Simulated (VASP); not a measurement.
# CoPdO2 (R-3m) in VASP: further runs, part 3 of 3

VASP 6.6.1. Earlier steps stand in the parts before.

## (6) Single point, PBEsol

This run uses another cell than the first one, of 10.08 Å³/atom, 0.965 times its volume.

Contents of INCAR:

```
ALGO = Normal ; EDIFF = 1E-7
ENCUT = 520 ; GGA = PS
ISIF = 2 ; ISMEAR = 0
LASPH = True ; LCHARG = False
LREAL = False ; LWAVE = False
NBANDS = 24 ; NELM = 60
PREC = Accurate ; SIGMA = 0.1
```

Contents of KPOINTS:

```
k-points
0
Gamma
  18 18 18
```

Contents of POSCAR:

```
CoPdO2
1.0
    1.4074670528      0.8126014818      5.8741620451
   -1.4074670528      0.8126014818      5.8741620451
    0.0000000000     -1.6252029636      5.8741620451
Co Pd O
1 1 2
Direct
    0.5000000000      0.5000000000      0.5000000000
    0.0000000000      0.0000000000      0.0000000000
    0.1125747499      0.1125747499      0.1125747499
    0.8874252501      0.8874252501      0.8874252501
```

Potentials or basis: VASP PAW PBE potentials, release 64 (Co, Pd, O).

Run with:

```
$ cat potpaw_PBE.64/Co/POTCAR potpaw_PBE.64/Pd/POTCAR potpaw_PBE.64/O/POTCAR > POTCAR
$ mpirun -np 1 vasp_std > vasp.out
```

OUTCAR:

```text
EDIFF = 1E-7
   ENCUT = 520
   GGA = PS
   ISIF = 2
   ISMEAR = 0
   LASPH = True
   LREAL = False
   NELM = 60
   PREC = Accurate

 ion  position               nearest neighbor table
   1  0.500  0.500  0.500-   3 1.88   4 1.88   3 1.88   3 1.88   4 1.88   4 1.88
   2  0.000  0.000  0.000-   3 1.98   4 1.98
   3  0.113  0.113  0.113-   1 1.88   1 1.88   1 1.88   2 1.98
   4  0.887  0.887  0.887-   1 1.88   1 1.88   1 1.88   2 1.98

  LATTYP: Found a trigonal (rhomboedric) cell.
 ALAT       =     6.0948391615
 COS(alpha) =     0.8933448155

  Lattice vectors:

 A1 = (   1.4074670528,   0.8126014818,   5.8741620451)
 A2 = (  -1.4074670528,   0.8126014818,   5.8741620451)
 A3 = (   0.0000000000,  -1.6252029636,   5.8741620451)

Analysis of symmetry for initial positions (statically):
=====================================================================
 Subroutine PRICEL returns:
 Original cell was already a primitive cell.

 Routine SETGRP: Setting up the symmetry group for a
 trigonal (rhombohedral) supercell.

 Subroutine GETGRP returns: Found 12 space group operations
 (whereof 12 operations were pure point group operations)
 out of a pool of 12 trial point group operations.

The static configuration has the point symmetry D_3d.

Analysis of symmetry for dynamics (positions and initial velocities):
=====================================================================
 Subroutine PRICEL returns:
 Original cell was already a primitive cell.

 Routine SETGRP: Setting up the symmetry group for a
 trigonal (rhombohedral) supercell.

 Subroutine GETGRP returns: Found 12 space group operations
 (whereof 12 operations were pure point group operations)
 out of a pool of 12 trial point group operations.

The dynamic configuration has the point symmetry D_3d.

 Subroutine INISYM returns: Found 12 space group operations
[... 118 lines left out ...]
   IALGO  =     38    algorithm
   IMIX   =      4    mixing-type and parameters
     AMIX     =   0.40;   BMIX     =  1.00
     AMIX_MAG =   1.60;   BMIX_MAG =  1.00
  volume/ion in A,a.u.               =      10.08        68.01
  Fermi-wavevector in a.u.,A,eV,Ry     =   1.499884  2.834370 30.608381  2.249653
  Thomas-Fermi vector in A             =   2.611456
   LORBIT       =      0    0 simple, 1 ext, 2 COOP (PROOUT), +10 PAW based schemes
   GGA     = PS    functional components
   LHFCALC =     F    Hartree Fock is set to
   AEXX    =    0.0000 exact exchange contribution
   IVDW    =     0    specifies the selected vdW correction
   LEPSILON=     F    determine dielectric tensor
   LRPA    =     F    only Hartree local field effects (RPA)
 non-spin polarized calculation
 Gauss-broadening in eV      SIGMA  =   0.10
  energy-cutoff  :      520.00
  volume of cell :       40.31
 maximum number of plane-waves:      1103
 NGX is ok and might be reduce to    48
   NGX = 23   NGY = 23   NGZ = 23

 number of electron      31.0000007 magnetization

 Free energy of the ion-electron system (eV)
  ---------------------------------------------------
  ext. energy  EPLUGINS =         0.00000000
  ---------------------------------------------------
  free energy    TOTEN  =       -27.76397235 eV

  energy without entropy =      -27.75985935  energy(sigma->0) =      -27.76191585

 E-fermi :   8.0203     XC(G=0): -12.8659

 val. band max:        7.9987254339   @ k =  -0.3333   0.2778   0.2778
 cond. band min:       8.1497446610   @ k =   0.4444   0.3889   0.0000
 fundamental gap:      0.1510192272
 Fermi energy:         8.0203441566

 k-point     1 :       0.0000    0.0000    0.0000
  band No.  band energies     occupation
      1     -13.1542      2.00000
      2     -11.1264      2.00000
      3      -0.8417      2.00000
      4       1.6953      2.00000
      5       1.6953      2.00000
      6       2.7488      2.00000
[... 637 lines left out ...]
     23      22.2548      0.00000
     24      22.7590      0.00000

 [... further k-points ...]

------------------------ aborting loop because EDIFF is reached ----------------------------------------

  FORCE on cell =-STRESS in cart. coord.  units (eV):
  Direction    XX          YY          ZZ          XY          YZ          ZX
  --------------------------------------------------------------------------------------
  -------------------------------------------------------------------------------------
  Total       -0.0228909     -0.0228909     -0.0560416      0.0000000      0.0000000     -0.0000000
  in kB       -0.9098285     -0.9098285     -2.2274509      0.0000000      0.0000000     -0.0000000
  external PRESSURE =      -1.3490360 kB  Pullay stress =       0.0000000 kB

 VOLUME and BASIS-vectors are now :
 -----------------------------------------------------------------------------
  energy-cutoff  :      520.00
  volume of cell :       40.31
      direct lattice vectors                 reciprocal lattice vectors
     1.407467053  0.812601482  5.874162045     0.355248103  0.205102588  0.056745682
    -1.407467053  0.812601482  5.874162045    -0.355248103  0.205102588  0.056745682
     0.000000000 -1.625202964  5.874162045     0.000000000 -0.410205175  0.056745682

 POSITION                                       TOTAL-FORCE (eV/Angst)
 -----------------------------------------------------------------------------------
      0.00000      0.00000      8.81124         0.000000     -0.000000      0.000000
      0.00000      0.00000      0.00000         0.000000      0.000000      0.000000
      0.00000      0.00000      1.98385         0.000000      0.000000     -0.043793
      0.00000      0.00000     15.63864         0.000000     -0.000000      0.043793
 -----------------------------------------------------------------------------------
    total drift:                               -0.000000      0.000000     -0.000000

  FREE ENERGIE OF THE ION-ELECTRON SYSTEM (eV)
  ---------------------------------------------------
  free  energy   TOTEN  =       -27.7639723493 eV

  energy  without entropy=      -27.7598593508  energy(sigma->0) =      -27.76191585
```

OSZICAR:

```text
N       E                     dE             d eps       ncg     rms          rms(c)
DAV:   1     0.239181765124E+03    0.23918E+03   -0.14814E+04 27928   0.143E+03
DAV:   2    -0.156192445750E+02   -0.25480E+03   -0.22861E+03 30424   0.343E+02
DAV:   3    -0.327387792176E+02   -0.17120E+02   -0.16699E+02 33944   0.101E+02
[... 11 lines left out ...]
DAV:  15    -0.277640246855E+02    0.70195E-04   -0.44975E-05 40200   0.844E-02    0.983E-02
DAV:  16    -0.277639882153E+02    0.36470E-04   -0.36317E-05 40344   0.696E-02    0.534E-02
DAV:  17    -0.277639738983E+02    0.14317E-04   -0.17639E-05 42608   0.525E-02    0.174E-02
DAV:  18    -0.277639724338E+02    0.14645E-05   -0.51198E-06 41432   0.221E-02    0.512E-03
DAV:  19    -0.277639723493E+02    0.84460E-07   -0.49229E-07 34232   0.868E-03
   1 F= -.27763972E+02 E0= -.27761916E+02  d E =-.411300E-02
```

It took 19 min on 1 thread of Intel Xeon Platinum 8559C (Emerald Rapids), shared host; peak memory 0.78 GiB.

Results:

* Free energy: -27.7640 eV
* Pressure: -0.1 GPa
* Largest force: 0.044 eV/Å

Forces in eV/Å, atoms in the order of the input:
```
Co   0.000  0.000  0.000
Pd   0.000  0.000  0.000
O    0.000  0.000 -0.044
O    0.000  0.000  0.044
```

Caveat: the PAW data sets were made with another functional, which shifts forces and pressure a little; an odd number of electrons without spin polarisation forces a metal; a magnetic or distorted state may lie lower; the run has no spin polarisation; semilocal functionals often make such compounds metallic where correlation or magnetic order opens a gap, which also shifts bond lengths. With open d or f shells a metallic result of PBEsol can be an artefact of self-interaction; +U or a hybrid may open a gap.

## (7) Summary

```csv
task,cell,k mesh,cutoff (eV),smearing,gap on the mesh (eV),pressure (GPa),largest force (eV/Å)
single point,"a = 6.102 Å, angles 26.7°, 4 atoms",9 × 9 × 9,520,gaussian 0.1 eV,none,-0.3,0.03
relaxation of cell and atoms,"relaxed from a = 6.182 Å, angles 26.6°, 4 atoms",9 × 9 × 9,600,gaussian 0.1 eV,none,-0.2,0.03
single point,"a = 6.095 Å, angles 26.7°, 4 atoms",12 × 12 × 12,520,gaussian 0.15 eV,none,0.2,0.02
single point,"a = 6.095 Å, angles 26.7°, 4 atoms",18 × 18 × 18,520,gaussian 0.1 eV,none,-0.1,0.04
```

Alike in all rows: level PBEsol; potentials or basis VASP PAW PBE potentials, release 64 (Co, Pd, O); no spin polarisation.

Caveats: the PAW data sets were made with another functional, which shifts forces and pressure a little; an odd number of electrons without spin polarisation forces a metal; a magnetic or distorted state may lie lower; the run has no spin polarisation; semilocal functionals often make such compounds metallic where correlation or magnetic order opens a gap, which also shifts bond lengths; the relaxation stopped at a loose force limit of 0.05 eV/Å, so its end isn't a converged minimum (some runs).

Absolute energies hang on the potentials; compare differences alone.
